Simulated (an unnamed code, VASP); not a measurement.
MoS2 in VASP and in the unnamed code

```
Mo S
1.0
     3.14118    0.00000    0.00000
    -1.57059    2.72035    0.00000
     0.00000    0.00000    6.12471
Mo S
1 2
Direct
  0.00000 0.00000 0.50000
  0.33333 0.66667 0.24106
  0.66667 0.33333 0.75894
```

Alike in both runs: functional PBEsol; k mesh 18 × 18 × 8; occupations gaussian, width 0.1 eV; no spin polarisation.

The unnamed code relaxed the structure, and its values are those at the end. VASP's run is a single point on that final structure, the one shown.

```csv
,VASP,unnamed code
version,VASP 6.6.1,unnamed code
potentials or method,"VASP PAW PBE potentials, release 64 (Mo_sv, S)","scalar-relativistic, plane waves, PAW"
plane-wave cutoff (eV),520,420
valence electrons in the cell,26,26
```

```tsv
	VASP	unnamed code	unnamed code less VASP
gap on the k mesh at the Fermi level (eV)	none	none	-
pressure (GPa)	0.0	0.0	-0.01
```

VASP's potentials were made for PBE, not for PBEsol. A gap of «none» marks a metal or a gap that the smearing closes.

Run times:

- unnamed code: 33 s of wall time on 1 thread of an Arm Neoverse V1, started by `dft run input.yaml --threads 1 --pin off --max-ram 2560MiB --backend cpu --events-out ev --progress --plain --runs-dir out`.

Each time is that of a single run on a host shared with other jobs, which can slow it. The unnamed code's time covers its whole relaxation, of 2 steps. The unnamed code was a development build. These times show the scale of the cost.
